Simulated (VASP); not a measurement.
Wanted: the native input for a VASP 6.6.1 run.

| Item | Value |
| --- | --- |
| Task | single point |
| Functional | PBE |
| Potentials or basis | VASP PAW PBE potentials, release 64 (Sc_sv, Al, Sb, P) |
| Cutoff | 520 eV |
| k mesh | 4 × 4 × 4 |
| Occupations | gaussian, width 0.1 eV |
| Spin | no spin polarisation |
| Dipole correction | no |
| Further INCAR settings | ALGO = Normal; EDIFF = 1e-06; NBANDS = 26 |

The structure of ScAlSbP3 lies in POSCAR:

```
ScAlSbP3
1.0
    6.1063220800      0.0000000000      0.0000000000
    0.0000000000      3.4088225000      3.3958240000
    0.0000000000     -3.4088225000      3.3958240000
Sc Al Sb P
1 1 1 3
Direct
    0.0000000000      0.0740423000      0.0740423000
    0.0000000000      0.7193271100      0.7193271100
    0.5000000000      0.1257656500      0.1257656500
    0.0000000000      0.5004923200      0.5004923200
    0.5000000000      0.0912904700      0.5042621800
    0.5000000000      0.5042621800      0.0912904700
```

The cell was generated, and may not be a known phase.

These files were run (other wordings do the same):

INCAR

```
PREC = Accurate
ENCUT = 520
EDIFF = 1E-6
ISMEAR = 0
SIGMA = 0.1
LREAL = False
LASPH = True
NELM = 100
ALGO = Normal
ISIF = 2
LWAVE = False
LCHARG = False
GGA = PE
NBANDS = 26
```

KPOINTS

```
Automatic mesh
0
Gamma
  4 4 4
```

Potentials or basis: VASP PAW PBE potentials, release 64 (Sc_sv, Al, Sb, P).

The run is started by

```sh
$ cat potpaw_PBE.64/Sc_sv/POTCAR potpaw_PBE.64/Al/POTCAR potpaw_PBE.64/Sb/POTCAR potpaw_PBE.64/P/POTCAR > POTCAR
$ mpirun -np 1 vasp_std > vasp.out
```

It gave:

| Item | Value |
| --- | --- |
| Pressure | 60.2 GPa |
| Largest force | 43.953 eV/Å |
| Band gap on the k mesh | zero (bands 17 and 18 overlap by 0.19 eV) |

Caveat: atoms lie so close that the PAW spheres overlap strongly, which falsifies energies and pressures; the stress differs along the axes, from -2 to 124 GPa; semilocal functionals underestimate gaps, and a narrow one can read as zero; spin-orbit coupling is left out, which moves the levels of the heavy elements; forces of over 1 eV/Å act on the atoms, so gaps and moduli don't describe the material at rest.

Run time: 2.6 min on 1 thread of Intel Xeon 8259CL, with other jobs on the host, peak memory 0.29 GiB.
